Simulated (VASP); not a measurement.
# Si (C2/c) in VASP: further runs

Si is run at these levels: PBEsol; tasks: single point.

Program: VASP 6.6.1. These are calculated values, not measurements. Logs are shortened: lines on timing, memory, paths and dates and some standing lists are left out, and cuts for length are marked.

## 1. The cell of the first run

The typed cell holds 2 atoms: a = 3.765 Å, b = 3.765 Å, c = 3.764 Å, α = 97.55°, β = 97.55°, γ = 137.42°.

## 2. Single point, PBEsol (16.82 Å³/atom)

Input file INCAR:

```
PREC = Accurate
ENCUT = 520
EDIFF = 1E-6
ISMEAR = -1
SIGMA = 0.1
LREAL = False
LASPH = True
NELM = 60
ALGO = Normal
ISIF = 2
LWAVE = False
LCHARG = False
GGA = PS
NBANDS = 11
```

Input file KPOINTS:

```
regular mesh
0
Gamma
  15 15 11
```

Input file POSCAR:

```
Si
1.0
   -2.4797134503      2.4809111543      1.3670243940
    2.4809111543     -2.4797134503      1.3670243940
    2.4802010858      2.4802010858     -1.3648307969
Si
2
Direct
    0.0000163077      0.9999836923      0.0000000000
    0.7499836923      0.2500163077      0.5000000000
```

Potentials or basis: VASP PAW PBE potentials, release 64 (Si).

On the command line:

```bash
$ cat potpaw_PBE.64/Si/POTCAR > POTCAR
$ mpirun -np 1 vasp_std > vasp.out
```

OUTCAR:

```text
PREC = Accurate
   ENCUT = 520
   EDIFF = 1E-6
   ISMEAR = -1
   LREAL = False
   LASPH = True
   NELM = 60
   ISIF = 2
   GGA = PS

 ion  position               nearest neighbor table
   1  0.000  1.000  0.000-   2 2.57   2 2.57   2 2.57   2 2.57
   2  0.750  0.250  0.500-   1 2.57   1 2.57   1 2.57   1 2.57

  LATTYP: Found a base centered monoclinic cell.
 ALAT       =     2.7340493127
 B/A-ratio  =     2.5659312585
 C/A-ratio  =     1.3766086660
 COS(beta)  =    -0.3620511063

  Lattice vectors:

 A1 = (  -2.4797134503,   2.4809111543,   1.3670243940)
 A2 = (   2.4809111543,  -2.4797134503,   1.3670243940)
 A3 = (   2.4802010858,   2.4802010858,  -1.3648307969)

Analysis of symmetry for initial positions (statically):
=====================================================================
 Subroutine PRICEL returns:
 Original cell was already a primitive cell.

 Routine SETGRP: Setting up the symmetry group for a
 base centered monoclinic supercell.

 Subroutine GETGRP returns: Found  4 space group operations
 (whereof  2 operations were pure point group operations)
 out of a pool of  4 trial point group operations.

The static configuration has the point symmetry C_2 .
 The point group associated with its full space group is C_2h.

Analysis of symmetry for dynamics (positions and initial velocities):
=====================================================================
 Subroutine PRICEL returns:
 Original cell was already a primitive cell.

 Routine SETGRP: Setting up the symmetry group for a
 base centered monoclinic supercell.

 Subroutine GETGRP returns: Found  4 space group operations
 (whereof  2 operations were pure point group operations)
 out of a pool of  4 trial point group operations.

The dynamic configuration has the point symmetry C_2 .
 The point group associated with its full space group is C_2h.

 Subroutine INISYM returns: Found  4 space group operations
 (whereof  2 operations are pure point group operations),
 and found     1 'primitive' translations

----------------------------------------------------------------------------------------

                                     Primitive cell

  volume of cell :      33.6461

  direct lattice vectors                    reciprocal lattice vectors
    -2.479713450  2.480911154  1.367024394    -0.000181480  0.201406037  0.365669770
     2.480911154 -2.479713450  1.367024394     0.201406037 -0.000181480  0.365669770
     2.480201086  2.480201086 -1.364830797     0.201547971  0.201547971 -0.000176584

  length of vectors
     3.764658636  3.764658636  3.763715977     0.417467131  0.417467131  0.285031929

  position of ions in fractional coordinates (direct lattice)
     0.000016308  0.999983692  0.000000000
     0.749983692  0.250016308  0.500000000

  ion indices of the primitive-cell ions
   primitive index   ion index
                 1           1
                 2           2

----------------------------------------------------------------------------------------

 KPOINTS: regular mesh

Automatic generation of k-mesh.
 Grid dimensions read from file:
 generate k-points for:   15   15   11

 Generating k-lattice:

  Cartesian coordinates                     Fractional coordinates (reciprocal lattice)
    -0.000012099  0.013427069  0.024377985     0.066666667  0.000000000 -0.000000000
     0.013427069 -0.000012099  0.024377985     0.000000000  0.066666667 -0.000000000
     0.018322543  0.018322543 -0.000016053     0.000000000  0.000000000  0.090909091

  Length of vectors
     0.027831142  0.027831142  0.025911994

  Shift w.r.t. Gamma in fractional coordinates (k-lattice)
     0.000000000  0.000000000  0.000000000

 Subroutine IBZKPT returns following result:
 ===========================================

 Found    664 irreducible k-points:

 Following reciprocal coordinates:
            Coordinates               Weight
  0.000000  0.000000  0.000000      1.000000
  0.066667  0.000000 -0.000000      4.000000
  0.133333  0.000000  0.000000      4.000000
  0.200000  0.000000  0.000000      4.000000
  0.266667  0.000000  0.000000      4.000000
  0.333333 -0.000000 -0.000000      4.000000
[... 16 lines left out ...]
  0.133333  0.133333 -0.000000      2.000000
  0.200000  0.133333  0.000000      4.000000
 [... further k-points ...]
   k-points           NKPTS =    664   k-points in BZ     NKDIM =    664   number of bands    NBANDS=     11
   number of dos      NEDOS =    301   number of ions     NIONS =      2
   total plane-waves  NPLWV =  21952
   dimension x,y,z NGX =    28 NGY =   28 NGZ =   28
   dimension x,y,z NGXF=    56 NGYF=   56 NGZF=   56
   ions per type =               2
   NGX,Y,Z   is equivalent  to a cutoff of  12.36, 12.36, 12.37 a.u.
   NGXF,Y,Z  is equivalent  to a cutoff of  24.73, 24.73, 24.74 a.u.
 SYSTEM =  unknown system
   PREC   = accura    normal or accurate (medium, high low for compatibility)
   ISTART =      0    job   : 0-new  1-cont  2-samecut
   ICHARG =      2    charge: 1-file 2-atom 10-const
   ISPIN  =      1    spin polarized calculation?
   LNONCOLLINEAR =      F non collinear calculations
   LSORBIT =      F    spin-orbit coupling
   LASPH  =      T    aspherical Exc in radial PAW
   ENCUT  =  520.0 eV  38.22 Ry    6.18 a.u.   7.00  7.00  7.00*2*pi/ulx,y,z
   NELM   =     60;   NELMIN=  2; NELMDL= -5     # of ELM steps
   EDIFF  = 0.1E-05   stopping-criterion for ELM
   LREAL  =      F    real-space projection
   EDIFFG = 0.1E-04   stopping-criterion for IOM
   NSW    =      0    number of steps for IOM
   IBRION =     -1    ionic relax: 0-MD 1-quasi-New 2-CG
   NFREE  =      0    steps in history (QN), initial steepest desc. (CG)
   ISIF   =      2    stress and relaxation
   ISYM   =      2    0-nonsym 1-usesym 2-fastsym
   POTIM  = 0.5000    time-step for ionic-motion
   TEBEG  =    0.0;   TEEND  =   0.0 temperature during run
   PSTRESS=    0.0 pullay stress
   NELECT =       8.0000    total number of electrons
   NUPDOWN=      -1.0000    fix difference up-down
   EMIN   =  10.00;   EMAX   =-10.00  energy-range for DOS
   EFERMI =   0.00;   METHOD = LEGACY
   ISMEAR =    -1;   SIGMA  =   0.10  broadening in eV -4-tet -1-fermi 0-gaus
   EFERMI_NEDOS =   21; number of points for ismear=-14 and -15
   IALGO  =     38    algorithm
   IMIX   =      4    mixing-type and parameters
     AMIX     =   0.40;   BMIX     =  1.00
     AMIX_MAG =   1.60;   BMIX_MAG =  1.00
  volume/ion in A,a.u.               =      16.82       113.53
  Fermi-wavevector in a.u.,A,eV,Ry     =   1.014207  1.916574 13.995178  1.028617
  Thomas-Fermi vector in A             =   2.147421
   LORBIT       =      0    0 simple, 1 ext, 2 COOP (PROOUT), +10 PAW based schemes
   GGA     = PS    functional components
   LHFCALC =     F    Hartree Fock is set to
   AEXX    =    0.0000 exact exchange contribution
   IVDW    =     0    specifies the selected vdW correction
   LEPSILON=     F    determine dielectric tensor
   LRPA    =     F    only Hartree local field effects (RPA)
 non-spin polarized calculation
  energy-cutoff  :      520.00
  volume of cell :       33.65
 maximum number of plane-waves:       925
   NGX = 13   NGY = 13   NGZ = 13

 number of electron       8.0000000 magnetization

 Free energy of the ion-electron system (eV)
  ---------------------------------------------------
  ext. energy  EPLUGINS =         0.00000000
  ---------------------------------------------------
  free energy    TOTEN  =       -11.00819351 eV

  energy without entropy =      -10.98271615  energy(sigma->0) =      -10.99545483

 E-fermi :   7.8956     XC(G=0): -10.5850

 val. band max:        7.8926850293   @ k =   0.4667   0.3333   0.3636
 cond. band min:       7.8960033481   @ k =  -0.0667   0.4000   0.4545
 fundamental gap:      0.0033183188
 Fermi energy:         7.8955659297

 k-point     1 :       0.0000    0.0000    0.0000
  band No.  band energies     occupation
      1      -5.0092      2.00000
      2       5.5060      2.00000
      3       5.6156      2.00000
      4       5.6193      2.00000
      5       9.7975      0.00000
      6      15.1178      0.00000
      7      15.9594      0.00000
      8      15.9606      0.00000
      9      16.2896      0.00000
     10      17.8001      0.00000
     11      17.8227      0.00000

 k-point     2 :       0.0667    0.0000   -0.0000
  band No.  band energies     occupation
      1      -4.8982      2.00000
      2       4.9291      2.00000
      3       5.5795      2.00000
      4       6.3880      2.00000
      5      10.0390      0.00000
      6      14.2842      0.00000
      7      15.0166      0.00000
      8      15.8101      0.00000
      9      15.8551      0.00000
     10      17.4491      0.00000
     11      18.8633      0.00000

 k-point     3 :       0.1333    0.0000    0.0000
  band No.  band energies     occupation
      1      -4.5658      2.00000
      2       4.5008      2.00000
      3       5.5103      2.00000
      4       7.3822      1.98828
      5      10.7081      0.00000
      6      12.6409      0.00000
      7      13.1790      0.00000
      8      14.8902      0.00000
      9      15.3035      0.00000
     10      16.8630      0.00000
     11      18.4317      0.00000
[... 267 lines left out ...]
 k-point    23 :       0.1333    0.1333   -0.0000
  band No.  band energies     occupation
      1      -3.4493      2.00000
      2       4.5459      2.00000
      3       6.7516      1.99998
      4       8.1179      0.19528
      5       9.4334      0.00000
      6       9.4897      0.00000
      7      12.0635      0.00000
      8      12.9686      0.00000
      9      13.4751      0.00000
     10      15.6039      0.00000
     11      17.4146      0.00000

 k-point    24 :       0.2000    0.1333    0.0000
  band No.  band energies     occupation
      1      -2.5694      2.00000
      2       4.6308      2.00000
      3       6.6314      1.99999
      4       7.2120      1.99785
      5       8.2729      0.04490
      6       9.6484      0.00000
      7      11.5313      0.00000
      8      12.2281      0.00000
      9      14.0957      0.00000
     10      15.4083      0.00000
     11      17.6932      0.00000

 [... further k-points ...]

------------------------ aborting loop because EDIFF is reached ----------------------------------------

  FORCE on cell =-STRESS in cart. coord.  units (eV):
  Direction    XX          YY          ZZ          XY          YZ          ZX
  --------------------------------------------------------------------------------------
  -------------------------------------------------------------------------------------
  Total       -2.2164732     -2.2164732     -1.9163154      0.0002338     -0.0161296     -0.0161296
  in kB     -105.5452946   -105.5452946    -91.2522054      0.0111320     -0.7680667     -0.7680666
  external PRESSURE =    -100.7809315 kB  Pullay stress =       0.0000000 kB

 VOLUME and BASIS-vectors are now :
 -----------------------------------------------------------------------------
  energy-cutoff  :      520.00
  volume of cell :       33.65
      direct lattice vectors                 reciprocal lattice vectors
    -2.479713450  2.480911154  1.367024394    -0.000181480  0.201406037  0.365669770
     2.480911154 -2.479713450  1.367024394     0.201406037 -0.000181480  0.365669770
     2.480201086  2.480201086 -1.364830797     0.201547971  0.201547971 -0.000176584

 POSITION                                       TOTAL-FORCE (eV/Angst)
 -----------------------------------------------------------------------------------
      2.48083     -2.47963      1.36702         0.000652     -0.000652      0.000000
      0.00062      2.48077      0.68461        -0.000652      0.000652     -0.000000
 -----------------------------------------------------------------------------------
    total drift:                                0.000000     -0.000000     -0.000000

  FREE ENERGIE OF THE ION-ELECTRON SYSTEM (eV)
  ---------------------------------------------------
  free  energy   TOTEN  =       -11.0081935083 eV

  energy  without entropy=      -10.9827161464  energy(sigma->0) =      -10.99545483
```

It took 2.4 min on 1 thread of Intel Xeon 6975P-C (Granite Rapids), shared host; peak memory 0.3 GiB.

What came out:

| Property | Result |
| --- | --- |
| Free energy | -11.0082 eV |
| Pressure | -10.1 GPa |
| Band gap on the k mesh | zero (bands 4 and 5 overlap by 5.77 eV) |

Levels at points of the mesh, in eV from the Fermi level:
```csv
k point,band 1,band 2,band 3,band 4,band 5,band 6,band 7,band 8,band 9
"(0.00, 0.00, 0.00)",-12.90,-2.39,-2.28,-2.28,1.90,7.22,8.06,8.07,8.39
```

Caveat: the cell stands under tension; the PAW data sets were made with another functional, which shifts forces and pressure a little.

## 3. Single point, PBEsol

This run uses another cell than the first one, of 15.02 Å³/atom.

Input file INCAR:

```
SYSTEM = Si
PREC = Accurate
ENCUT = 520
EDIFF = 1E-6
ISMEAR = -1
SIGMA = 0.1
LREAL = .FALSE.
LASPH = .TRUE.
NELM = 100
ALGO = Normal
ISIF = 2
LWAVE = .FALSE.
LCHARG = .FALSE.
GGA = PS
NBANDS = 11
```

Input file KPOINTS:

```
Automatic mesh
0
G
  22 22 15
  0 0 0
```

Input file POSCAR:

```
Si
1.0
   -2.3877864872      2.3889397904      1.3163466026
    2.3889397904     -2.3877864872      1.3163466026
    2.3882560453      2.3882560453     -1.3142343257
Si
2
Direct
    0.0000163077      0.9999836923      0.0000000000
    0.7499836923      0.2500163077      0.5000000000
```

Potentials or basis: VASP PAW PBE potentials, release 64 (Si).

On the command line:

```bash
$ cat potpaw_PBE.64/Si/POTCAR > POTCAR
$ mpirun -np 1 vasp_std > vasp.out
```

It took 7.2 min on 1 thread of Intel Xeon 6975P-C (Granite Rapids), shared host; peak memory 0.56 GiB.

Results (log left out):

```
Free energy            : -11.1332 eV
Pressure               : 0.2 GPa
Band gap on the k mesh : zero (bands 4 and 5 overlap by 6.60 eV)
```

Stress tensor (GPa, compression positive):
```
 0.33 -0.01 -0.05
-0.01  0.33 -0.05
-0.05 -0.05 -0.21
```

Levels at points of the mesh, in eV from the Fermi level:
```csv
k point,band 1,band 2,band 3,band 4,band 5,band 6,band 7,band 8,band 9
"(0.00, 0.00, 0.00)",-13.87,-2.53,-2.52,-2.00,1.45,7.64,8.97,8.97,9.44
"(0.50, 0.00, 0.00)",-7.61,-6.83,-2.15,-1.72,-1.48,1.05,4.55,5.50,9.04
"(0.50, 0.50, 0.00)",-10.75,-10.75,0.31,0.31,2.53,2.54,8.44,8.47,9.60
```

Caveat: the PAW data sets were made with another functional, which shifts forces and pressure a little.

(Continued in part 2 of 2.)
